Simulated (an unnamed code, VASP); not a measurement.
## AlCo: VASP beside the unnamed code

The input INCAR:

```
SYSTEM = AlCo
ALGO = Fast
EDIFF = 1E-6
ENCUT = 520
GGA = PE
ISIF = 2
ISMEAR = 0
LASPH = .TRUE.
LCHARG = .FALSE.
LREAL = .FALSE.
LWAVE = .FALSE.
NBANDS = 13
NELM = 60
PREC = Accurate
SIGMA = 0.15
```

The input KPOINTS:

```
k-points
0
G
  22 22 22
  0 0 0
```

POSCAR

```
AlCo
1.0
    2.9231999696      0.0000000000      0.0000000000
    0.0000000000      2.8519024094      0.0000000000
    0.0000000000      0.0000000000      2.8519024094
Al Co
1 1
Direct
    0.0000000000      0.0000000000      0.0000000000
    0.5000000000      0.5000000000      0.5000000000
```

Input for the unnamed code:

```yaml
crystal:
  lattice:
    - [2.9231999696, 0.0, 0.0]
    - [0.0, 2.8519024094, 0.0]
    - [0.0, 0.0, 2.8519024094]
  atoms:
    - { symbol: Al, position: [0.0, 0.0, 0.0] }
    - { symbol: Co, position: [0.5, 0.5, 0.5] }
basis:
  ecutwfc: 420
kpoints:
  mp_grid: { grid: [22, 22, 22] }
hamiltonian:
  xc: pbe
scf:
  occupations: { method: gaussian, width: 0.15 }
output:
  forces: true
  stress: true
  eigenvalues: true
```

Change from the starting cell: strain +0.0250 x Voigt [1, 0, 0, 0, 0, 0], atoms carried along.

Alike in both runs: task single point; functional PBE; k mesh 22 × 22 × 22; occupations gaussian, width 0.15 eV; no spin polarisation.

```csv
,VASP,unnamed code
version,VASP 6.6.1,unnamed code
potentials or method,"VASP PAW PBE potentials, release 64 (Al, Co)","scalar-relativistic, plane waves, PAW"
plane-wave cutoff (eV),520,420
valence electrons in the cell,12,20
```

|  | VASP | unnamed code | unnamed code less VASP |
| --- | --- | --- | --- |
| gap on the k mesh at the Fermi level (eV) | none | none | - |
| pressure (GPa) | -4.4 | -4.1 | +0.28 |
| traceless stress, the component that is largest in VASP (GPa) | -2.02 | -2.03 | -0.008 |

A gap of «none» marks a metal or a gap that the smearing closes. The functional is the same, so the differences come from potentials, cutoffs and numerics. VASP's potentials hold 12 valence electrons a cell and the unnamed code's 20, so a difference there can come from the potentials and not from the codes.

Run times:

|  | VASP | unnamed code |
| --- | --- | --- |
| wall time | not given | 16 s |
| run on | 1 core | 1 thread |
| processor | AMD EPYC 9R45 (Zen 5) | Arm Neoverse V1 |
| launch command | `mpirun -np 1 vasp_std > vasp.out` | `dft run input.yaml --threads 1 --pin off --max-ram 2560MiB --backend cpu --events-out ev --progress --plain --runs-dir out` |

Each time is that of a single run on a shared host, so it is rough. A time includes anything else that the run computed. The unnamed code was a development build.
